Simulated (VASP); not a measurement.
# C (R-3m) in VASP: further runs

C is run at these levels: LDA; tasks: single point.

Everything below comes from runs of VASP 6.6.1. Logs are shortened: lines on timing, memory, paths and dates and some standing lists are left out, and cuts for length are marked.

### Step 1. The cell of the first run

It takes space group R-3m (No. 166, trigonal). The conventional cell has a = 2.395 Å, b = 2.395 Å, c = 9.790 Å, α = 90.00°, β = 90.00°, γ = 120.00°. C (site symmetry 3m) has 3 C at 1.38 Å within 1.8 Å.

### Step 2. Single point, LDA (strain -0.025 along x and y, -0.025 along z)

INCAR

```
PREC = Accurate ; ENCUT = 600
EDIFF = 1E-6 ; ISMEAR = 0
SIGMA = 0.05 ; LREAL = F
LASPH = T ; NELM = 120
ALGO = Normal ; ISIF = 2
LWAVE = F ; LCHARG = F
GGA = CA ; NBANDS = 11
GGA_COMPAT = F
```

KPOINTS

```
regular mesh
0
Gamma
  12 12 12
```

POSCAR

```
C
1.0
    1.1973256878      0.6912763082      3.2633355684
   -1.1973256878      0.6912763082      3.2633355684
    0.0000000000     -1.3825526163      3.2633355684
C
2
Direct
    0.1640000000      0.1640000000      0.1640000000
    0.8360000000      0.8360000000      0.8360000000
```

Potentials or basis: VASP PAW LDA potentials, release 64 (C).

The run is started by

```sh
$ cat potpaw_LDA.64/C/POTCAR > POTCAR
$ mpirun -np 1 vasp_std > vasp.out
```

OUTCAR:

```text
PREC = Accurate
   ENCUT = 600
   EDIFF = 1E-6
   ISMEAR = 0
   LREAL = F
   LASPH = T
   NELM = 120
   ISIF = 2
   GGA = CA

 ion  position               nearest neighbor table
   1  0.164  0.164  0.164-   2 1.38   2 1.38   2 1.38
   2  0.836  0.836  0.836-   1 1.38   1 1.38   1 1.38

  LATTYP: Found a trigonal (rhomboedric) cell.
 ALAT       =     3.5441234133
 COS(alpha) =     0.7717362630

  Lattice vectors:

 A1 = (   1.1973256878,   0.6912763082,   3.2633355684)
 A2 = (  -1.1973256878,   0.6912763082,   3.2633355684)
 A3 = (   0.0000000000,  -1.3825526163,   3.2633355684)

Analysis of symmetry for initial positions (statically):
=====================================================================
 Subroutine PRICEL returns:
 Original cell was already a primitive cell.

 Routine SETGRP: Setting up the symmetry group for a
 trigonal (rhombohedral) supercell.

 Subroutine GETGRP returns: Found 12 space group operations
 (whereof 12 operations were pure point group operations)
 out of a pool of 12 trial point group operations.

The static configuration has the point symmetry D_3d.

Analysis of symmetry for dynamics (positions and initial velocities):
=====================================================================
 Subroutine PRICEL returns:
 Original cell was already a primitive cell.

 Routine SETGRP: Setting up the symmetry group for a
 trigonal (rhombohedral) supercell.

 Subroutine GETGRP returns: Found 12 space group operations
 (whereof 12 operations were pure point group operations)
 out of a pool of 12 trial point group operations.

The dynamic configuration has the point symmetry D_3d.

 Subroutine INISYM returns: Found 12 space group operations
 (whereof 12 operations are pure point group operations),
 and found     1 'primitive' translations

----------------------------------------------------------------------------------------

                                     Primitive cell

  volume of cell :      16.2060

  direct lattice vectors                    reciprocal lattice vectors
     1.197325688  0.691276308  3.263335568     0.417597321  0.241099926  0.102144976
    -1.197325688  0.691276308  3.263335568    -0.417597321  0.241099926  0.102144976
     0.000000000 -1.382552616  3.263335568     0.000000000 -0.482199852  0.102144976

  length of vectors
     3.544123413  3.544123413  3.544123413     0.492899881  0.492899881  0.492899881

  position of ions in fractional coordinates (direct lattice)
     0.164000000  0.164000000  0.164000000
[... 86 lines left out ...]
   POTIM  = 0.5000    time-step for ionic-motion
   TEBEG  =    0.0;   TEEND  =   0.0 temperature during run
   PSTRESS=    0.0 pullay stress
   NELECT =       8.0000    total number of electrons
   NUPDOWN=      -1.0000    fix difference up-down
   EMIN   =  10.00;   EMAX   =-10.00  energy-range for DOS
   EFERMI =   0.00;   METHOD = LEGACY
   ISMEAR =     0;   SIGMA  =   0.05  broadening in eV -4-tet -1-fermi 0-gaus
   EFERMI_NEDOS =   21; number of points for ismear=-14 and -15
   IALGO  =     38    algorithm
   IMIX   =      4    mixing-type and parameters
     AMIX     =   0.40;   BMIX     =  1.00
     AMIX_MAG =   1.60;   BMIX_MAG =  1.00
  volume/ion in A,a.u.               =       8.10        54.68
  Fermi-wavevector in a.u.,A,eV,Ry     =   1.293836  2.444995 22.776305  1.674011
  Thomas-Fermi vector in A             =   2.425456
   LORBIT       =      0    0 simple, 1 ext, 2 COOP (PROOUT), +10 PAW based schemes
   GGA     = CA    functional components
   LHFCALC =     F    Hartree Fock is set to
   AEXX    =    0.0000 exact exchange contribution
   IVDW    =     0    specifies the selected vdW correction
   LEPSILON=     F    determine dielectric tensor
   LRPA    =     F    only Hartree local field effects (RPA)
 non-spin polarized calculation
 Gauss-broadening in eV      SIGMA  =   0.05
  energy-cutoff  :      600.00
  volume of cell :       16.21
 maximum number of plane-waves:       550
   NGX = 15   NGY = 15   NGZ = 15

 number of electron       8.0000000 magnetization

 Free energy of the ion-electron system (eV)
  ---------------------------------------------------
  ext. energy  EPLUGINS =         0.00000000
  ---------------------------------------------------
  free energy    TOTEN  =       -20.13937276 eV

  energy without entropy =      -20.13937276  energy(sigma->0) =      -20.13937276

 E-fermi :   5.2046     XC(G=0): -11.1172

 val. band max:        4.9101125172   @ k =  -0.3333   0.3333   0.0000
 cond. band min:       5.7719595329   @ k =  -0.3333   0.3333   0.0000
 fundamental gap:      0.8618470157
 Fermi energy:         5.2046112839

 k-point     1 :       0.0000    0.0000    0.0000
  band No.  band energies     occupation
      1     -14.8071      2.00000
      2      -1.6386      2.00000
      3       2.4342      2.00000
      4       2.4342      2.00000
      5       9.0705      0.00000
      6      14.2668      0.00000
      7      14.2668      0.00000
      8      17.7057      0.00000
      9      20.3547      0.00000
     10      28.9472      0.00000
     11      32.0450      0.00000
[... 309 lines left out ...]
 k-point    24 :      -0.4167    0.1667    0.0000
  band No.  band energies     occupation
      1      -8.5700      2.00000
      2      -7.9041      2.00000
      3      -3.0618      2.00000
      4       3.8355      2.00000
      5       6.9437      0.00000
      6      16.5462      0.00000
      7      16.9469      0.00000
      8      17.6988      0.00000
      9      21.3241      0.00000
     10      26.0438      0.00000
     11      29.4735      0.00000

 [... further k-points ...]

------------------------ aborting loop because EDIFF is reached ----------------------------------------

  FORCE on cell =-STRESS in cart. coord.  units (eV):
  Direction    XX          YY          ZZ          XY          YZ          ZX
  --------------------------------------------------------------------------------------
  -------------------------------------------------------------------------------------
  Total        3.1208694      3.1208694     -0.0742685      0.0000000     -0.0000000     -0.0000000
  in kB      308.5383997    308.5383997     -7.3423996      0.0000000     -0.0000000     -0.0000000
  external PRESSURE =     203.2447999 kB  Pullay stress =       0.0000000 kB

 VOLUME and BASIS-vectors are now :
 -----------------------------------------------------------------------------
  energy-cutoff  :      600.00
  volume of cell :       16.21
      direct lattice vectors                 reciprocal lattice vectors
     1.197325688  0.691276308  3.263335568     0.417597321  0.241099926  0.102144976
    -1.197325688  0.691276308  3.263335568    -0.417597321  0.241099926  0.102144976
     0.000000000 -1.382552616  3.263335568     0.000000000 -0.482199852  0.102144976

 POSITION                                       TOTAL-FORCE (eV/Angst)
 -----------------------------------------------------------------------------------
      0.00000      0.00000      1.60556         0.000000      0.000000      0.842977
      0.00000      0.00000      8.18445         0.000000     -0.000000     -0.842977
 -----------------------------------------------------------------------------------
    total drift:                                0.000000     -0.000000      0.000000

  FREE ENERGIE OF THE ION-ELECTRON SYSTEM (eV)
  ---------------------------------------------------
  free  energy   TOTEN  =       -20.1393727634 eV

  energy  without entropy=      -20.1393727634  energy(sigma->0) =      -20.13937276
```

OSZICAR:

```text
N       E                     dE             d eps       ncg     rms          rms(c)
DAV:   1     0.663023351044E+01    0.66302E+01   -0.49779E+03  4241   0.748E+02
DAV:   2    -0.212296089986E+02   -0.27860E+02   -0.26393E+02  5471   0.144E+02
DAV:   3    -0.218491179644E+02   -0.61951E+00   -0.61824E+00  5153   0.179E+01
DAV:   4    -0.218514619847E+02   -0.23440E-02   -0.23439E-02  4941   0.138E+00
DAV:   5    -0.218514714884E+02   -0.95037E-05   -0.95037E-05  5289   0.799E-02    0.718E+00
DAV:   6    -0.205382304190E+02    0.13132E+01   -0.11748E+00  4833   0.632E+00    0.406E+00
DAV:   7    -0.201393363339E+02    0.39889E+00   -0.12270E+00  4935   0.649E+00    0.116E+00
DAV:   8    -0.201401780944E+02   -0.84176E-03   -0.32093E-02  4663   0.117E+00    0.199E-01
DAV:   9    -0.201393844105E+02    0.79368E-03   -0.17160E-03  4921   0.247E-01    0.766E-02
DAV:  10    -0.201393734269E+02    0.10984E-04   -0.12757E-04  5171   0.791E-02    0.311E-02
DAV:  11    -0.201393727634E+02    0.66351E-06   -0.28297E-06  4865   0.126E-02
   1 F= -.20139373E+02 E0= -.20139373E+02  d E =-.103465E-18
```

stdout:

```text
POSCAR found type information on POSCAR C
 POSCAR found :  1 types and       2 ions
 scaLAPACK will be used
 LDA part: xc-table for (Slater(with rela. corr.)+CA(PZ))
 , standard interpolation
 POSCAR, INCAR and KPOINTS ok, starting setup
 FFT: planning ... GRIDC
 FFT: planning ... GRID_SOFT
 FFT: planning ... GRID
 WAVECAR not read
 entering main loop
```

Run time: 49 s. Hardware: 1 thread of Intel Xeon (Emerald Rapids), shared host; peak memory 0.15 GiB.

What came out:

```
Free energy   : -20.1394 eV
Pressure      : 20.3 GPa
Largest force : 0.843 eV/Å
```

Forces in eV/Å, atoms in the order of the input:
```
C    0.000  0.000  0.843
C    0.000  0.000 -0.843
```

Stress tensor (GPa, compression positive):
```
30.85  0.00  0.00
 0.00 30.85  0.00
 0.00  0.00 -0.73
```

Caveat: the cell differs from its parent crystal (strain -0.025 along x and y, -0.025 along z); the stress differs along the axes, from -1 to 31 GPa.

### Step 3. Single point, LDA (strain +0.000 along x and y, -0.025 along z)

INCAR

```
SYSTEM = C
  ALGO = Normal
  EDIFF = 1E-6
  ENCUT = 600
  GGA_COMPAT = .FALSE.
  ISIF = 2
  ISMEAR = 0
  LASPH = .TRUE.
  LCHARG = .TRUE.
  LELF = .TRUE.
  LREAL = .FALSE.
  LVHAR = .TRUE.
  LWAVE = .FALSE.
  NBANDS = 11
  NELM = 120
  PREC = Accurate
  SIGMA = 0.05
```

KPOINTS

```
k-points
0
G
  12 12 12
  0 0 0
```

POSCAR

```
C
1.0
    1.2280263465      0.7090013417      3.2633355684
   -1.2280263465      0.7090013417      3.2633355684
    0.0000000000     -1.4180026834      3.2633355684
C
2
Direct
    0.1640000000      0.1640000000      0.1640000000
    0.8360000000      0.8360000000      0.8360000000
```

Potentials or basis: VASP PAW LDA potentials, release 64 (C).

The run is started by

```sh
$ cat potpaw_LDA.64/C/POTCAR > POTCAR
$ mpirun -np 1 vasp_std > vasp.out
```

Run time: 31 s. Hardware: 1 thread of Intel Xeon 8481C, shared host; peak memory 0.16 GiB.

It converged, with:

```yaml
Free_energy: -20.2065 eV
Pressure: -3.7 GPa
Largest_force: 0.858 eV/Å
```

Forces on the atoms (eV/Å):
```
C    0.000  0.000  0.858
C    0.000  0.000 -0.858
```

Stress tensor (GPa, compression positive):
```
-5.24  0.00  0.00
 0.00 -5.24  0.00
 0.00  0.00 -0.52
```

Caveat: the cell differs from its parent crystal (strain +0.000 along x and y, -0.025 along z); the cell stands under tension.

### Step 4. Single point, LDA (strain +0.025 along x and y, -0.050 along z)

INCAR

```
PREC = Accurate
ENCUT = 600
EDIFF = 1E-6
ISMEAR = 0
SIGMA = 0.05
LREAL = False
LASPH = True
NELM = 120
ALGO = Normal
ISIF = 2
LWAVE = False
LCHARG = False
GGA = CA
NBANDS = 11
GGA_COMPAT = False
```

KPOINTS

```
regular mesh
0
Gamma
  12 12 12
```

POSCAR

```
C
1.0
    1.2587270051      0.7267263753      3.1796602974
   -1.2587270051      0.7267263753      3.1796602974
    0.0000000000     -1.4534527505      3.1796602974
C
2
Direct
    0.1640000000      0.1640000000      0.1640000000
    0.8360000000      0.8360000000      0.8360000000
```

Potentials or basis: VASP PAW LDA potentials, release 64 (C).

The run is started by

```sh
$ cat potpaw_LDA.64/C/POTCAR > POTCAR
$ mpirun -np 1 vasp_std > vasp.out
```

OUTCAR:

```text
PREC = Accurate
   ENCUT = 600
   EDIFF = 1E-6
   ISMEAR = 0
   LREAL = False
   LASPH = True
   NELM = 120
   ISIF = 2
   GGA = CA

 ion  position               nearest neighbor table
   1  0.164  0.164  0.164-   2 1.45   2 1.45   2 1.45
   2  0.836  0.836  0.836-   1 1.45   1 1.45   1 1.45

  LATTYP: Found a trigonal (rhomboedric) cell.
 ALAT       =     3.4961070500
 COS(alpha) =     0.7407470834

  Lattice vectors:

[... 521 lines left out ...]
 [... further k-points ...]

------------------------ aborting loop because EDIFF is reached ----------------------------------------

  FORCE on cell =-STRESS in cart. coord.  units (eV):
  Direction    XX          YY          ZZ          XY          YZ          ZX
  --------------------------------------------------------------------------------------
  -------------------------------------------------------------------------------------
  Total       -3.7634965     -3.7634965      0.0900016      0.0000000      0.0000000      0.0000000
  in kB     -345.5155955   -345.5155955      8.2627814      0.0000000      0.0000000      0.0000000
  external PRESSURE =    -227.5894699 kB  Pullay stress =       0.0000000 kB

 VOLUME and BASIS-vectors are now :
 -----------------------------------------------------------------------------
  energy-cutoff  :      600.00
  volume of cell :       17.45
      direct lattice vectors                 reciprocal lattice vectors
     1.258727005  0.726726375  3.179660297     0.397226720  0.229338954  0.104833002
    -1.258727005  0.726726375  3.179660297    -0.397226720  0.229338954  0.104833002
     0.000000000 -1.453452750  3.179660297     0.000000000 -0.458677908  0.104833002

 POSITION                                       TOTAL-FORCE (eV/Angst)
 -----------------------------------------------------------------------------------
      0.00000      0.00000      1.56439         0.000000      0.000000      0.813336
      0.00000      0.00000      7.97459         0.000000     -0.000000     -0.813336
 -----------------------------------------------------------------------------------
    total drift:                                0.000000     -0.000000      0.000000

  FREE ENERGIE OF THE ION-ELECTRON SYSTEM (eV)
  ---------------------------------------------------
  free  energy   TOTEN  =       -20.1003213868 eV

  energy  without entropy=      -20.1003213868  energy(sigma->0) =      -20.10032139
```

stdout:

```text
POSCAR found type information on POSCAR C
 POSCAR found :  1 types and       2 ions
 scaLAPACK will be used
 LDA part: xc-table for (Slater(with rela. corr.)+CA(PZ))
 , standard interpolation
 POSCAR, INCAR and KPOINTS ok, starting setup
 FFT: planning ... GRIDC
 FFT: planning ... GRID_SOFT
 FFT: planning ... GRID
 WAVECAR not read
 entering main loop
```

Wall time 43 s (1 thread of Intel Xeon 8481C, shared host); peak memory 0.16 GiB.

What came out:

```yaml
Free_energy: -20.1003 eV
Pressure: -22.8 GPa
Largest_force: 0.813 eV/Å
```

Forces in eV/Å, atoms in the order of the input:
```
C    0.000  0.000  0.813
C    0.000  0.000 -0.813
```

Stress tensor (GPa, compression positive):
```
-34.55   0.00   0.00
  0.00 -34.55   0.00
  0.00   0.00   0.83
```

Caveat: the cell differs from its parent crystal (strain +0.025 along x and y, -0.050 along z); the stress differs along the axes, from -35 to 1 GPa.

### Step 5. Summary

```tsv
cell	pressure (GPa)	largest force (eV/Å)
a = 3.544 Å, angles 39.5°, 2 atoms	20.3	0.84
a = 3.558 Å, angles 40.4°, 2 atoms	-3.7	0.86
a = 3.496 Å, angles 42.2°, 2 atoms	-22.8	0.81
```

Alike in all rows: task single point; level LDA; potentials or basis VASP PAW LDA potentials, release 64 (C); no spin polarisation; k mesh 12 × 12 × 12; cutoff (eV) 600; smearing gaussian 0.05 eV.

Caveats: the stress differs along the axes, from -1 to 31 GPa (at least some runs); the cell stands under tension (at least some runs); the stress differs along the axes, from -35 to 1 GPa (at least some runs).

Absolute energies hang on the potentials; compare differences alone.
